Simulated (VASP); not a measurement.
# SnO2 in VASP: further runs, part 2 of 2

VASP 6.6.1. The steps go on from the part before.

**4. Single point, PBE**

INCAR

```
PREC = Accurate ; ENCUT = 520
EDIFF = 1E-6 ; ISMEAR = 0
SIGMA = 0.01 ; LREAL = F
LASPH = T ; NELM = 120
ALGO = Normal ; ISIF = 2
LWAVE = F ; LCHARG = F
LDIPOL = T ; IDIPOL = 3
DIPOL = 0.5 0.5 0.312 ; GGA = PE
NBANDS = 20 ; GGA_COMPAT = F
NELMDL = -8
```

KPOINTS

```
Automatic mesh
0
Gamma
  6 6 1
```

POSCAR

```
SnO2
1.0
    3.0620983143      0.0000000000      0.0000000000
   -1.5310491572      2.6518549290      0.0000000000
    0.0000000000      0.0000000000     28.8864204808
Sn O
1 2
Direct
    0.3333333333      0.6666666667      0.3115650832
    0.6666666667      0.3333333333      0.3533667837
    0.6666666667      0.3333333333      0.2697633827
```

Potentials or basis: VASP PAW PBE potentials, release 64 (Sn_d, O).

Command:

```sh
$ cat potpaw_PBE.64/Sn_d/POTCAR potpaw_PBE.64/O/POTCAR > POTCAR
$ mpirun -np 1 vasp_std > vasp.out
```

OUTCAR:

```text
PREC = Accurate
   ENCUT = 520
   EDIFF = 1E-6
   ISMEAR = 0
   LREAL = F
   LASPH = T
   NELM = 120
   ISIF = 2
   GGA = PE
   NELMDL = -8

 ion  position               nearest neighbor table
   1  0.333  0.667  0.312-   2 2.14   3 2.14   2 2.14   3 2.14   2 2.14   3 2.14
   2  0.667  0.333  0.353-   1 2.14   1 2.14   1 2.14
   3  0.667  0.333  0.270-   1 2.14   1 2.14   1 2.14

  LATTYP: Found a hexagonal cell.
 ALAT       =     3.0620983143
 C/A-ratio  =     9.4335378932

  Lattice vectors:

 A1 = (   3.0620983143,   0.0000000000,   0.0000000000)
 A2 = (  -1.5310491572,   2.6518549290,   0.0000000000)
 A3 = (   0.0000000000,   0.0000000000,  28.8864204808)

Analysis of symmetry for initial positions (statically):
=====================================================================
 Subroutine PRICEL returns:
 Original cell was already a primitive cell.

 Routine SETGRP: Setting up the symmetry group for a
 hexagonal supercell.

 Subroutine GETGRP returns: Found 12 space group operations
 (whereof  6 operations were pure point group operations)
 out of a pool of 24 trial point group operations.

[... 154 lines left out ...]

 val. band max:       -6.1763033320   @ k =   0.3333   0.3333   0.0000
 cond. band min:      -5.5405943885   @ k =   0.0000   0.0000   0.0000
 fundamental gap:      0.6357089435
 Fermi energy:        -6.0224854685

 k-point     1 :       0.0000    0.0000    0.0000
  band No.  band energies     occupation
      1     -26.9772      2.00000
      2     -26.9772      2.00000
      3     -26.9362      2.00000
      4     -26.6253      2.00000
      5     -26.6253      2.00000
      6     -24.9772      2.00000
[... 150 lines left out ...]
     19       6.9517      0.00000
     20       7.4343      0.00000

------------------------ aborting loop because EDIFF is reached ----------------------------------------

 vacuum level on the upper side and lower side of the slab       (xc-potential included)        -0.136        -0.135

  FORCE on cell =-STRESS in cart. coord.  units (eV):
  Direction    XX          YY          ZZ          XY          YZ          ZX
  --------------------------------------------------------------------------------------
  -------------------------------------------------------------------------------------
  Total        1.8246739      1.8246739      1.6883458     -0.0000000      0.0000000      0.0000000
  in kB       12.4633049     12.4633049     11.5321253     -0.0000000      0.0000000      0.0000000
  external PRESSURE =      12.1529117 kB  Pullay stress =       0.0000000 kB

 VOLUME and BASIS-vectors are now :
 -----------------------------------------------------------------------------
  energy-cutoff  :      520.00
  volume of cell :      234.56
      direct lattice vectors                 reciprocal lattice vectors
     3.062098314  0.000000000  0.000000000     0.326573446  0.188547267  0.000000000
    -1.531049157  2.651854929  0.000000000     0.000000000  0.377094534  0.000000000
     0.000000000  0.000000000 28.886420481     0.000000000  0.000000000  0.034618343

 POSITION                                       TOTAL-FORCE (eV/Angst)
 -----------------------------------------------------------------------------------
     -0.00000      1.76790      9.00000        -0.000000      0.000000      0.000000
      1.53105      0.88395     10.20750         0.000000     -0.000000      0.722470
      1.53105      0.88395      7.79250         0.000000     -0.000000     -0.722470
 -----------------------------------------------------------------------------------
    total drift:                               -0.000001      0.000000     -0.000044

  FREE ENERGIE OF THE ION-ELECTRON SYSTEM (eV)
  ---------------------------------------------------
  free  energy   TOTEN  =       -16.6810879315 eV

  energy  without entropy=      -16.6810879315  energy(sigma->0) =      -16.68108793

 vacuum level on the upper side and lower side of the slab         2.099         2.099
```

stdout:

```text
POSCAR found type information on POSCAR SnO
 POSCAR found :  2 types and       3 ions
 scaLAPACK will be used
 LDA part: xc-table for (Slater+PW92), standard interpolation
 POSCAR, INCAR and KPOINTS ok, starting setup
 FFT: planning ... GRIDC
 FFT: planning ... GRID_SOFT
 FFT: planning ... GRID
 WAVECAR not read
 entering main loop
```

Run time: 36 s. Hardware: 1 thread of Intel Xeon Platinum 8375C at 2.90GHz (Ice Lake), shared host; peak memory 0.34 GiB.

Results:

| Property | Result |
| --- | --- |
| Free energy | -16.6811 eV |
| Largest force | 0.722 eV/Å |
| Band gap on the k mesh | 0.64 eV (least direct gap 1.35 eV) |

Forces on the atoms (eV/Å):
```
Sn   0.000  0.000  0.000
O    0.000  0.000  0.722
O    0.000  0.000 -0.722
```

Levels at points of the mesh, in eV from the valence-band top:
| k point | band 10 | band 11 | band 12 | band 13 | band 14 | band 15 | band 16 | band 17 |
| --- | --- | --- | --- | --- | --- | --- | --- | --- |
| (0.00, 0.00, 0.00) | -1.47 | -0.90 | -0.90 | -0.72 | 0.64 | 5.87 | 8.08 | 8.33 |
| (0.50, 0.00, 0.00) | -3.57 | -2.85 | -1.05 | -0.07 | 3.98 | 4.58 | 9.62 | 10.91 |

Caveat: semilocal functionals underestimate gaps, and a narrow one can read as zero; spin-orbit coupling is left out, which moves the levels of the heavy elements.

**5. Single point, PBE**

INCAR

```
PREC = Accurate ; ENCUT = 520
EDIFF = 1E-6 ; ISMEAR = -1
SIGMA = 0.05 ; LREAL = False
LASPH = True ; NELM = 120
ALGO = Normal ; ISIF = 2
LWAVE = False ; LCHARG = False
LDIPOL = True ; IDIPOL = 3
DIPOL = 0.5 0.5 0.312 ; GGA = PE
NBANDS = 20 ; GGA_COMPAT = False
NELMDL = -8
```

KPOINTS is that of step 4.

POSCAR is that of step 4.

Command:

```sh
$ cat potpaw_PBE.64/Sn_d/POTCAR potpaw_PBE.64/O/POTCAR > POTCAR
$ mpirun -np 1 vasp_std > vasp.out
```

It took 37 s on 1 thread of Intel Xeon Platinum 8375C at 2.90GHz (Ice Lake), shared host; peak memory 0.34 GiB.

It converged, with:

- Free energy: -16.6811 eV
- Largest force: 0.722 eV/Å
- Band gap on the k mesh: 0.64 eV (least direct gap 1.35 eV)

Forces on the atoms (eV/Å):
```
Sn   0.000  0.000  0.000
O    0.000  0.000  0.722
O    0.000  0.000 -0.722
```

Levels at points of the mesh, in eV from the valence-band top:
```csv
k point,band 9,band 10,band 11,band 12,band 13,band 14,band 15,band 16,band 17,band 18
"(0.00, 0.00, 0.00)",-1.47,-1.47,-0.90,-0.90,-0.72,0.64,5.87,8.08,8.33,8.44
"(0.50, 0.00, 0.00)",-3.83,-3.57,-2.85,-1.05,-0.07,3.98,4.58,9.62,10.91,12.31
```

Caveat: semilocal functionals underestimate gaps, and a narrow one can read as zero; spin-orbit coupling is left out, which moves the levels of the heavy elements.

**6. Single point, PBE**

INCAR

```
SYSTEM = SnO2
PREC = Accurate
ENCUT = 520
EDIFF = 1E-6
ISMEAR = 1
SIGMA = 0.05
LREAL = .FALSE.
LASPH = .TRUE.
NELM = 120
ALGO = Normal
ISIF = 2
LWAVE = .FALSE.
LCHARG = .FALSE.
LDIPOL = .TRUE.
IDIPOL = 3
DIPOL = 0.5 0.5 0.312
GGA = PE
NBANDS = 20
GGA_COMPAT = .FALSE.
NELMDL = -8
```

KPOINTS

```
Automatic mesh
0
G
  6 6 1
  0 0 0
```

POSCAR is that of step 5.

Potentials or basis: VASP PAW PBE potentials, release 64 (Sn_d, O).

Command:

```sh
$ cat potpaw_PBE.64/Sn_d/POTCAR potpaw_PBE.64/O/POTCAR > POTCAR
$ mpirun -np 1 vasp_std > vasp.out
```

It took 36 s on 1 thread of Intel Xeon Platinum 8375C at 2.90GHz (Ice Lake), shared host; peak memory 0.34 GiB.

It converged, with:

```
Free energy            : -16.6809 eV
Largest force          : 0.722 eV/Å
Band gap on the k mesh : 0.64 eV (least direct gap 1.35 eV)
```

Forces on the atoms (eV/Å):
```
Sn   0.000  0.000  0.000
O    0.000  0.000  0.722
O    0.000  0.000 -0.722
```

Levels at points of the mesh, in eV from the valence-band top:
```tsv
k point	band 11	band 12	band 13	band 14	band 15	band 16
(0.00, 0.00, 0.00)	-0.90	-0.90	-0.72	0.64	5.87	8.08
(0.50, 0.00, 0.00)	-2.85	-1.05	-0.07	3.98	4.58	9.62
```

Caveat: semilocal functionals underestimate gaps, and a narrow one can read as zero; spin-orbit coupling is left out, which moves the levels of the heavy elements.

**7. The runs side by side**

| k mesh | smearing | gap on the mesh (eV) | largest force (eV/Å) |
| --- | --- | --- | --- |
| 2 × 2 × 1 | gaussian 0.01 eV | 0.58 | 1.04 |
| 3 × 3 × 1 | gaussian 0.01 eV | 0.60 | 0.80 |
| 6 × 6 × 1 | gaussian 0.01 eV | 0.64 | 0.72 |
| 6 × 6 × 1 | fermi-dirac 0.05 eV | 0.64 | 0.72 |
| 6 × 6 × 1 | methfessel-paxton 0.05 eV | 0.64 | 0.72 |

Alike in all rows: task single point; level PBE; potentials or basis VASP PAW PBE potentials, release 64 (Sn_d, O); no spin polarisation; cell as given; cutoff (eV) 520.

Caveats: some runs use coarse meshes; semilocal functionals underestimate gaps, and a narrow one can read as zero; spin-orbit coupling is left out, which moves the levels of the heavy elements.

Absolute energies hang on the potentials; compare differences alone.
